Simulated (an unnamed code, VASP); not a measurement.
# SnMo2 in VASP and in the unnamed code

The input INCAR:

```
SYSTEM = SnMo2
PREC = Accurate
ENCUT = 600
EDIFF = 1E-6
ISMEAR = 0
SIGMA = 0.1
LREAL = .FALSE.
LASPH = .TRUE.
NELM = 80
ALGO = Fast
ISIF = 3
LWAVE = .FALSE.
LCHARG = .FALSE.
GGA = PE
IBRION = 2
NSW = 90
EDIFFG = -0.04
```

The input KPOINTS:

```
regular mesh
0
G
  4 4 6
  0 0 0
```

File POSCAR:

```
SnMo2
1.0
    5.6682417675      0.0000000000      0.0000000000
    0.0000000000      5.6682417675      0.0000000000
    0.0000000000      0.0000000000      3.6509201981
Sn Mo
2 4
Direct
    0.0000000000      0.0000000000      0.0000000000
    0.5000000000      0.5000000000      0.5000000000
    0.3060000000      0.3060000000      0.0000000000
    0.1940000000      0.8060000000      0.5000000000
    0.6940000000      0.6940000000      0.0000000000
    0.8060000000      0.1940000000      0.5000000000
```

Input for the unnamed code:

```yaml
crystal:
  lattice:
    - [5.6682417675, 0.0, 0.0]
    - [0.0, 5.6682417675, 0.0]
    - [0.0, 0.0, 3.6509201981]
  atoms:
    - { symbol: Sn, position: [0.0, 0.0, 0.0] }
    - { symbol: Sn, position: [0.5, 0.5, 0.5] }
    - { symbol: Mo, position: [0.306, 0.306, 0.0] }
    - { symbol: Mo, position: [0.194, 0.806, 0.5] }
    - { symbol: Mo, position: [0.694, 0.694, 0.0] }
    - { symbol: Mo, position: [0.806, 0.194, 0.5] }
basis:
  ecutwfc: 420
kpoints:
  mp_grid: { grid: [4, 4, 6] }
hamiltonian:
  xc: pbe
scf:
  occupations: { method: gaussian, width: 0.1 }
  lower_state_search: "off"
output:
  forces: true
  stress: true
  eigenvalues: true
relax:
  adjacent_minimum: "off"
  f_tol: 0.04
  max_steps: 70
  cell: { stress_tol: 0.4 }
```

Alike in both runs: task relaxation of cell and atoms; functional PBE; k mesh 4 × 4 × 6; occupations gaussian, width 0.1 eV; no spin polarisation.

```csv
,VASP,unnamed code
version,VASP 6.6.1,unnamed code
potentials or method,"VASP PAW PBE potentials, release 64 (Sn_d, Mo_sv), cutoff 600 eV","scalar-relativistic, plane waves, PAW"
valence electrons in the cell,84,84
```

The unnamed code gave:

* gap on the k mesh at the Fermi level, each at its own relaxed structure (eV): none
* relaxed volume (Å³/atom): 22.72
* relaxed cell length with the largest relative difference (Å): 2.730

Question: Estimate VASP's values.

Answer: gap on the k mesh at the Fermi level, each at its own relaxed structure (eV): none; relaxed volume (Å³/atom): 23.56; relaxed cell length with the largest relative difference (Å): 5.041.

A gap of «none» marks a metal or a gap that the smearing closes. One of these differences is far larger than is usual between the two programs; its cause wasn't traced.

Noted on VASP's run: the volume moved by over 15 %.

How long it took:

|  | VASP | unnamed code |
| --- | --- | --- |
| wall time | not given | 144 s |
| run on | 1 core | 1 thread |
| processor | Intel Xeon 6975P-C (Granite Rapids) | Arm Neoverse V2 |
| launch command | `mpirun -np 1 vasp_std > vasp.out` | `dft run input.yaml --threads 1 --pin off --max-ram 2560MiB --backend cpu --events-out ev --progress --plain --runs-dir out` |

Each run was timed once on a host shared with other jobs, which can slow it. The unnamed code's time covers its whole relaxation, of 16 steps. The unnamed code was a development build. These times show the scale of the cost.
